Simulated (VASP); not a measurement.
Runs of VASP 6.6.1 on CaSi. The structure is that of space group P-6m2 (No. 187), or close to it. The cells are those of the table. The cell was generated, and may not be a known phase.

| task | cell | k mesh | gap on the mesh (eV) | pressure (GPa) | relaxed volume (Å³/atom) |
| --- | --- | --- | --- | --- | --- |
| relaxation of cell and atoms | relaxed from a = 3.568, b = 3.568, c = 4.564 Å, angles 90.0, 90.0, 120.0°, 2 atoms | 18 × 18 × 12 | none | 0.0 | 24.87 |
| relaxation of cell and atoms | relaxed from a = 3.951, b = 3.951, c = 4.706 Å, angles 90.0, 90.0, 120.0°, 2 atoms | 6 × 6 × 4 | none | 0.0 | (a) |
| single point | a = 3.539, b = 3.539, c = 4.577 Å, angles 90.0, 90.0, 120.0°, 2 atoms | 18 × 18 × 12 | none | 0.1 | - |
| single point | a = 3.951, b = 3.951, c = 4.706 Å, angles 90.0, 90.0, 120.0°, 2 atoms | 6 × 6 × 4 | none | -5.7 | - |

Alike in all rows: level PBE; potentials or basis VASP PAW PBE potentials, release 64 (Ca_sv, Si); no spin polarisation; cutoff (eV) 500; smearing gaussian 0.1 eV.

Task: Estimate the missing entries.

Result: (a) 25.07.

Caveats: the volume moved by over 15 % at a fixed basis, so the end points are rough (at least some runs); the cell stands under tension (at least some runs).

A gap of «none» marks levels without a gap at the run's occupations.

Wall times with 2 atoms in the input: PBE single point (2 runs), 23 s to 1.7 min each; PBE cell relaxation (2 runs), 66 s to 2.5 min each. They ran on one MPI rank of Intel Xeon 8481C. Launch command: `mpirun -np 1 vasp_std > vasp.out`. This isn't a like-for-like benchmark. The hosts were shared, so the times are rough.
